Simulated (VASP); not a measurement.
# BaPt4I (P6/mmm) in VASP: single point with PBE

Aim: the single point of BaPt4I with PBE.

Program: VASP 6.6.1. These are calculated values, not measurements. Logs are shortened: lines on timing, memory, paths and dates and some standing lists are left out, and cuts for length are marked.

**1. The cell of the first run**

The structure is hexagonal, space group P6/mmm (No. 191). Conventional cell: a = 4.993 Å, b = 4.993 Å, c = 10.226 Å, α = 90.00°, β = 90.00°, γ = 120.00°. Within 3.4 Å of Ba (site symmetry 6/mmm) lie 8 Pt at 2.56 to 2.88 Å. Within 3.4 Å of Pt (site symmetry 6mm) lie 1 I at 2.55 Å and 1 Ba at 2.56 Å. Within 3.9 Å of Pt (site symmetry -6m2) lie 9 Pt at 2.88 to 3.86 Å and 3 Ba at 2.88 Å. Within 3.4 Å of I (site symmetry 6/mmm) lie 2 Pt at 2.55 Å.

The cell was generated, and may not be a known phase.

**2. Single point, PBE**

INCAR reads:

```
SYSTEM = BaPt4I
PREC = Accurate ; ENCUT = 500
EDIFF = 1E-6 ; ISMEAR = 0
SIGMA = 0.2 ; LREAL = .False.
LASPH = .True. ; NELM = 120
ALGO = Normal ; ISIF = 2
LWAVE = .False. ; LCHARG = .False.
GGA = PE ; NBANDS = 38
GGA_COMPAT = .False.
```

KPOINTS reads:

```
regular mesh
0
Gamma
  4 4 2
  0 0 0
```

POSCAR reads:

```
BaPt4I
1.0
    4.9933135227      0.0000000033      0.0000000000
   -2.4966567642      4.3243363580      0.0000000000
    0.0000000000      0.0000000000     10.2256374359
Ba Pt I
1 4 1
Direct
    0.0000000000      0.0000000000      0.0000000000
    0.0000000000      0.0000000000      0.7494764706
    0.0000000000      0.0000000000      0.2505235294
    0.3333333333      0.6666666667      0.0000000000
    0.6666666667      0.3333333333      0.0000000000
    0.0000000000      0.0000000000      0.5000000000
```

Potentials or basis: VASP PAW PBE potentials, release 64 (Ba_sv, Pt, I).

On the command line:

```sh
> cat potpaw_PBE.64/Ba_sv/POTCAR potpaw_PBE.64/Pt/POTCAR potpaw_PBE.64/I/POTCAR > POTCAR
> mpirun -np 1 vasp_std > vasp.out
```

OUTCAR:

```text
SYSTEM = BaPt4I
   PREC = Accurate
   ENCUT = 500
   EDIFF = 1E-6
   ISMEAR = 0
   LREAL = .False.
   LASPH = .True.
   NELM = 120
   ISIF = 2
   GGA = PE

 ion  position               nearest neighbor table
   1  0.000  0.000  0.000-   2 2.56   3 2.56   4 2.88   5 2.88   4 2.88   5 2.88   5 2.88   4 2.88

   2  0.000  0.000  0.749-   6 2.55   1 2.56
   3  0.000  0.000  0.251-   6 2.55   1 2.56
   4  0.333  0.667  0.000-   5 2.88   1 2.88   5 2.88   1 2.88   1 2.88   5 2.88
   5  0.667  0.333  0.000-   4 2.88   1 2.88   4 2.88   1 2.88   1 2.88   4 2.88
   6  0.000  0.000  0.500-   2 2.55   3 2.55

  LATTYP: Found a hexagonal cell.
 ALAT       =     4.9933135227
 C/A-ratio  =     2.0478660892

  Lattice vectors:

 A1 = (   4.9933135227,   0.0000000033,   0.0000000000)
 A2 = (  -2.4966567642,   4.3243363580,   0.0000000000)
 A3 = (   0.0000000000,   0.0000000000,  10.2256374359)

Analysis of symmetry for initial positions (statically):
=====================================================================
 Subroutine PRICEL returns:
 Original cell was already a primitive cell.

 Routine SETGRP: Setting up the symmetry group for a
 hexagonal supercell.

 Subroutine GETGRP returns: Found 24 space group operations
 (whereof 24 operations were pure point group operations)
 out of a pool of 24 trial point group operations.

The static configuration has the point symmetry D_6h.

Analysis of symmetry for dynamics (positions and initial velocities):
=====================================================================
 Subroutine PRICEL returns:
 Original cell was already a primitive cell.

 Routine SETGRP: Setting up the symmetry group for a
 hexagonal supercell.

 Subroutine GETGRP returns: Found 24 space group operations
 (whereof 24 operations were pure point group operations)
 out of a pool of 24 trial point group operations.

The dynamic configuration has the point symmetry D_6h.

 Subroutine INISYM returns: Found 24 space group operations
 (whereof 24 operations are pure point group operations),
 and found     1 'primitive' translations

----------------------------------------------------------------------------------------

                                     Primitive cell

  volume of cell :     220.7998

  direct lattice vectors                    reciprocal lattice vectors
     4.993313523  0.000000003  0.000000000     0.200267817  0.115624678  0.000000000
    -2.496656764  4.324336358  0.000000000    -0.000000000  0.231249356  0.000000000
     0.000000000  0.000000000 10.225637436     0.000000000  0.000000000  0.097793414

  length of vectors
     4.993313523  4.993313523 10.225637436     0.231249356  0.231249356  0.097793414

  position of ions in fractional coordinates (direct lattice)
     0.000000000  0.000000000  0.000000000
     0.000000000  0.000000000  0.749476471
     0.000000000  0.000000000  0.250523529
     0.333333333  0.666666667  0.000000000
     0.666666667  0.333333333  0.000000000
     0.000000000  0.000000000  0.500000000

  ion indices of the primitive-cell ions
   primitive index   ion index
                 1           1
                 2           2
                 3           3
                 4           4
                 5           5
                 6           6

----------------------------------------------------------------------------------------

 KPOINTS: regular mesh

Automatic generation of k-mesh.
 Grid dimensions read from file:
 generate k-points for:    4    4    2

 Generating k-lattice:

  Cartesian coordinates                     Fractional coordinates (reciprocal lattice)
     0.050066954  0.028906170  0.000000000     0.250000000  0.000000000  0.000000000
    -0.000000000  0.057812339  0.000000000     0.000000000  0.250000000  0.000000000
     0.000000000  0.000000000  0.048896707     0.000000000  0.000000000  0.500000000

  Length of vectors
     0.057812339  0.057812339  0.048896707

  Shift w.r.t. Gamma in fractional coordinates (k-lattice)
     0.000000000  0.000000000  0.000000000

 Subroutine IBZKPT returns following result:
 ===========================================

 Found      8 irreducible k-points:

 Following reciprocal coordinates:
            Coordinates               Weight
  0.000000  0.000000  0.000000      1.000000
  0.250000 -0.000000  0.000000      6.000000
  0.500000 -0.000000  0.000000      3.000000
  0.250000  0.250000  0.000000      6.000000
  0.000000  0.000000  0.500000      1.000000
  0.250000 -0.000000  0.500000      6.000000
  0.500000 -0.000000  0.500000      3.000000
  0.250000  0.250000  0.500000      6.000000
   k-points           NKPTS =      8   k-points in BZ     NKDIM =      8   number of bands    NBANDS=     38
   number of dos      NEDOS =    301   number of ions     NIONS =      6
   total plane-waves  NPLWV = 103680
   dimension x,y,z NGX =    36 NGY =   36 NGZ =   80
   dimension x,y,z NGXF=    72 NGYF=   72 NGZF=  160
   ions per type =               1   4   1
   NGX,Y,Z   is equivalent  to a cutoff of  11.99, 11.99, 13.01 a.u.
   NGXF,Y,Z  is equivalent  to a cutoff of  23.97, 23.97, 26.01 a.u.
 SYSTEM =  BaPt4I
   PREC   = accura    normal or accurate (medium, high low for compatibility)
   ISTART =      0    job   : 0-new  1-cont  2-samecut
   ICHARG =      2    charge: 1-file 2-atom 10-const
   ISPIN  =      1    spin polarized calculation?
   LNONCOLLINEAR =      F non collinear calculations
   LSORBIT =      F    spin-orbit coupling
   LASPH  =      T    aspherical Exc in radial PAW
   ENCUT  =  500.0 eV  36.75 Ry    6.06 a.u.   9.10  9.10 18.64*2*pi/ulx,y,z
   NELM   =    120;   NELMIN=  2; NELMDL= -5     # of ELM steps
   EDIFF  = 0.1E-05   stopping-criterion for ELM
   LREAL  =      F    real-space projection
   EDIFFG = 0.1E-04   stopping-criterion for IOM
   NSW    =      0    number of steps for IOM
   IBRION =     -1    ionic relax: 0-MD 1-quasi-New 2-CG
   NFREE  =      0    steps in history (QN), initial steepest desc. (CG)
   ISIF   =      2    stress and relaxation
   ISYM   =      2    0-nonsym 1-usesym 2-fastsym
   POTIM  = 0.5000    time-step for ionic-motion
   TEBEG  =    0.0;   TEEND  =   0.0 temperature during run
   PSTRESS=    0.0 pullay stress
   NELECT =      57.0000    total number of electrons
   NUPDOWN=      -1.0000    fix difference up-down
   EMIN   =  10.00;   EMAX   =-10.00  energy-range for DOS
   EFERMI =   0.00;   METHOD = LEGACY
   ISMEAR =     0;   SIGMA  =   0.20  broadening in eV -4-tet -1-fermi 0-gaus
   EFERMI_NEDOS =   21; number of points for ismear=-14 and -15
   IALGO  =     38    algorithm
   IMIX   =      4    mixing-type and parameters
     AMIX     =   0.40;   BMIX     =  1.00
     AMIX_MAG =   1.60;   BMIX_MAG =  1.00
  volume/ion in A,a.u.               =      36.80       248.34
  Fermi-wavevector in a.u.,A,eV,Ry     =   1.042398  1.969847 14.784002  1.086594
  Thomas-Fermi vector in A             =   2.177061
   LORBIT       =      0    0 simple, 1 ext, 2 COOP (PROOUT), +10 PAW based schemes
   GGA     = PE    functional components
   LHFCALC =     F    Hartree Fock is set to
   AEXX    =    0.0000 exact exchange contribution
   IVDW    =     0    specifies the selected vdW correction
   LEPSILON=     F    determine dielectric tensor
   LRPA    =     F    only Hartree local field effects (RPA)
 non-spin polarized calculation
 Gauss-broadening in eV      SIGMA  =   0.20
  energy-cutoff  :      500.00
  volume of cell :      220.80
 maximum number of plane-waves:      5636
   NGX = 19   NGY = 19   NGZ = 37

 number of electron      57.0000001 magnetization

 Free energy of the ion-electron system (eV)
  ---------------------------------------------------
  ext. energy  EPLUGINS =         0.00000000
  ---------------------------------------------------
  free energy    TOTEN  =       -19.80605462 eV

  energy without entropy =      -19.66097555  energy(sigma->0) =      -19.73351508

 E-fermi :   1.3573     XC(G=0):  -8.1324

 val. band max:        1.3197296587   @ k =   0.0000   0.0000   0.5000
 cond. band min:       1.4398145446   @ k =   0.2500   0.2500   0.5000
 fundamental gap:      0.1200848860
 Fermi energy:         1.3572633761

 k-point     1 :       0.0000    0.0000    0.0000
  band No.  band energies     occupation
      1     -25.3169      2.00000
      2     -11.4554      2.00000
      3     -11.1881      2.00000
      4     -10.9697      2.00000
      5     -10.9697      2.00000
      6      -3.3315      2.00000
[... 30 lines left out ...]
     37       6.7765      0.00000
     38       7.8064      0.00000

 k-point     2 :       0.2500   -0.0000    0.0000
  band No.  band energies     occupation
      1     -25.3039      2.00000
      2     -11.4569      2.00000
      3     -11.1633      2.00000
      4     -11.1048      2.00000
      5     -10.9219      2.00000
      6      -3.3049      2.00000
[... 30 lines left out ...]
     37       8.0247      0.00000
     38       8.0824      0.00000

 k-point     3 :       0.5000   -0.0000    0.0000
  band No.  band energies     occupation
      1     -25.2910      2.00000
      2     -11.4587      2.00000
      3     -11.2015      2.00000
      4     -11.1381      2.00000
      5     -10.8732      2.00000
      6      -3.2789      2.00000
[... 30 lines left out ...]
     37       7.5044      0.00000
     38       7.7022      0.00000

 k-point     4 :       0.2500    0.2500    0.0000
  band No.  band energies     occupation
      1     -25.2912      2.00000
      2     -11.4588      2.00000
      3     -11.1382      2.00000
      4     -11.1246      2.00000
      5     -10.9435      2.00000
      6      -3.2793      2.00000
[... 30 lines left out ...]
     37       7.3438      0.00000
     38       7.8351      0.00000

 k-point     5 :       0.0000    0.0000    0.5000
  band No.  band energies     occupation
      1     -25.3169      2.00000
      2     -11.6426      2.00000
      3     -10.9696      2.00000
      4     -10.9696      2.00000
      5     -10.9512      2.00000
      6      -3.8836      2.00000
[... 30 lines left out ...]
     37       6.7745      0.00000
     38       7.0243      0.00000

 k-point     6 :       0.2500   -0.0000    0.5000
  band No.  band energies     occupation
      1     -25.3038      2.00000
      2     -11.6362      2.00000
      3     -11.1048      2.00000
      4     -10.9346      2.00000
      5     -10.9219      2.00000
      6      -3.8418      2.00000
[... 30 lines left out ...]
     37       7.4269      0.00000
     38       7.5150      0.00000

 k-point     7 :       0.5000   -0.0000    0.5000
  band No.  band energies     occupation
      1     -25.2910      2.00000
      2     -11.6302      2.00000
      3     -11.2015      2.00000
      4     -10.9173      2.00000
      5     -10.8731      2.00000
      6      -3.8098      2.00000
[... 30 lines left out ...]
     37       7.5472      0.00000
     38       7.6547      0.00000

 k-point     8 :       0.2500    0.2500    0.5000
  band No.  band energies     occupation
      1     -25.2912      2.00000
      2     -11.6302      2.00000
      3     -11.1246      2.00000
      4     -10.9435      2.00000
      5     -10.9174      2.00000
      6      -3.8103      2.00000
[... 30 lines left out ...]
     37       6.6264      0.00000
     38       7.8209      0.00000

------------------------ aborting loop because EDIFF is reached ----------------------------------------

  FORCE on cell =-STRESS in cart. coord.  units (eV):
  Direction    XX          YY          ZZ          XY          YZ          ZX
  --------------------------------------------------------------------------------------
  -------------------------------------------------------------------------------------
  Total        2.2116506      2.2116506      4.0508336      0.0000000     -0.0000000      0.0000000
  in kB       16.0482765     16.0482765     29.3938379      0.0000000     -0.0000000      0.0000000
  external PRESSURE =      20.4967970 kB  Pullay stress =       0.0000000 kB

 VOLUME and BASIS-vectors are now :
 -----------------------------------------------------------------------------
  energy-cutoff  :      500.00
  volume of cell :      220.80
      direct lattice vectors                 reciprocal lattice vectors
     4.993313523  0.000000003  0.000000000     0.200267817  0.115624678  0.000000000
    -2.496656764  4.324336358  0.000000000    -0.000000000  0.231249356  0.000000000
     0.000000000  0.000000000 10.225637436     0.000000000  0.000000000  0.097793414

 POSITION                                       TOTAL-FORCE (eV/Angst)
 -----------------------------------------------------------------------------------
      0.00000      0.00000      0.00000         0.000000      0.000000      0.000000
      0.00000      0.00000      7.66387        -0.000000     -0.000000     -0.795411
      0.00000      0.00000      2.56176         0.000000     -0.000000      0.795411
     -0.00000      2.88289      0.00000         0.000000     -0.000000      0.000000
      2.49666      1.44145      0.00000        -0.000000      0.000000      0.000000
      0.00000      0.00000      5.11282         0.000000      0.000000      0.000000
 -----------------------------------------------------------------------------------
    total drift:                                0.000000      0.000000      0.000000

  FREE ENERGIE OF THE ION-ELECTRON SYSTEM (eV)
  ---------------------------------------------------
  free  energy   TOTEN  =       -19.8060546225 eV

  energy  without entropy=      -19.6609755455  energy(sigma->0) =      -19.73351508
```

Wall time 2.7 min (1 thread of Intel Xeon 8481C, shared host); peak memory 0.33 GiB.

Results:

- Free energy: -19.8061 eV
- Pressure: 2.0 GPa
- Largest force: 0.795 eV/Å
- Band gap on the k mesh: zero (an odd number of electrons rules out a gap without spin polarisation)

Forces on the atoms (eV/Å):
```
Ba   0.000  0.000  0.000
Pt   0.000  0.000 -0.795
Pt   0.000  0.000  0.795
Pt   0.000  0.000  0.000
Pt   0.000  0.000  0.000
I    0.000  0.000  0.000
```

Levels at points of the mesh, in eV from the Fermi level:
| k point | band 27 | band 28 | band 29 | band 30 | band 31 | band 32 |
| --- | --- | --- | --- | --- | --- | --- |
| (0.00, 0.00, 0.00) | -0.48 | -0.05 | -0.05 | 0.64 | 2.13 | 2.13 |
| (0.50, 0.00, 0.00) | -0.27 | -0.14 | -0.14 | 0.59 | 0.92 | 2.02 |
| (0.00, 0.00, 0.50) | -0.49 | -0.04 | -0.04 | 0.89 | 1.63 | 2.13 |
| (0.50, 0.00, 0.50) | -0.28 | -0.27 | 0.15 | 0.88 | 1.27 | 1.69 |

Caveat: the k points lie up to 0.36 Å⁻¹ apart, too coarse for converged energies and pressures of a metal; spin-orbit coupling is left out, which moves the levels of the heavy elements.

The gap in the log of VASP goes by the Fermi energy; the results here count the filled bands.